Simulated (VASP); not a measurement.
Here is a VASP 6.6.1 calculation.

File INCAR:

```
SYSTEM = BAs
PREC = Accurate ; ENCUT = 500
EDIFF = 1E-6 ; ISMEAR = 0
SIGMA = 0.01 ; LREAL = .FALSE.
LASPH = .TRUE. ; NELM = 120
ALGO = Normal ; ISIF = 2
LWAVE = .FALSE. ; LCHARG = .FALSE.
GGA = PE ; NBANDS = 11
GGA_COMPAT = .FALSE.
```

The input KPOINTS:

```
Automatic mesh
0
G
  12 12 12
  0 0 0
```

File POSCAR:

```
BAs
1.0
    0.0000000000      2.3889000000      2.3889000000
    2.3889000000      0.0000000000      2.3889000000
    2.3889000000      2.3889000000      0.0000000000
B As
1 1
Direct
    0.0000000000      0.0000000000      0.0000000000
    0.2500000000      0.2500000000      0.2500000000
```

Potentials or basis: VASP PAW PBE potentials, release 64 (B, As).

Run with:

```bash
$ cat potpaw_PBE.64/B/POTCAR potpaw_PBE.64/As/POTCAR > POTCAR
$ mpirun -np 1 vasp_std > vasp.out
```

Q: Estimate the pressure.

A: 3.4 GPa.

Q: What does it give for the band gap on the k mesh?

A: 1.18 eV (least direct gap 3.28 eV).

Caveat: the cell stands under pressure. A k mesh can miss the band edges.

Time and hardware: the PBE single point behind this (2 atoms in its input) took 26 s (wall time) on one MPI rank of Intel Xeon Platinum 8259CL (Skylake/Cascade Lake). The host was shared with other jobs, which can slow a run.
